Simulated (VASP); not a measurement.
Pb, 8 atoms in the cell. Symmetry: Pm-3n, No. 223, cubic system. Conventional cell: a = 6.471 Å, b = 6.471 Å, c = 6.471 Å, α = 90.00°, β = 90.00°, γ = 90.00°. Within 4.8 Å of Pb (site symmetry m-3) lie 12 Pb at 3.62 Å. Pb (site symmetry -4m2) has 14 Pb at 3.24 to 3.96 Å within 4.3 Å. 

```yaml
Program: VASP 6.6.1
Task: single point
Functional: revPBE
Potentials_or_basis: VASP PAW PBE potentials, release 64 (Pb_d)
Cutoff: 520 eV
k_mesh: 5 × 5 × 5
Occupations: fermi-dirac, width 0.1 eV
Spin: no spin polarisation
Dipole_correction: no
Further_INCAR_settings: ALGO = Normal; EDIFF = 1e-07; NBANDS = 66
```

Potentials or basis: VASP PAW PBE potentials, release 64 (Pb_d).

Launch:

```sh
$ cat potpaw_PBE.64/Pb_d/POTCAR > POTCAR
$ mpirun -np 1 vasp_std > vasp.out
```

Hardware: 1 thread of AMD EPYC 7R43 64-Core Processor (Zen 3) (shared host).

Estimate the wall time of this run.

Wall time 4.2 min on 1 thread of AMD EPYC 7R43 64-Core Processor (Zen 3) (shared host), peak memory 0.33 GiB. Counts: scf iterations 16, k points 10.
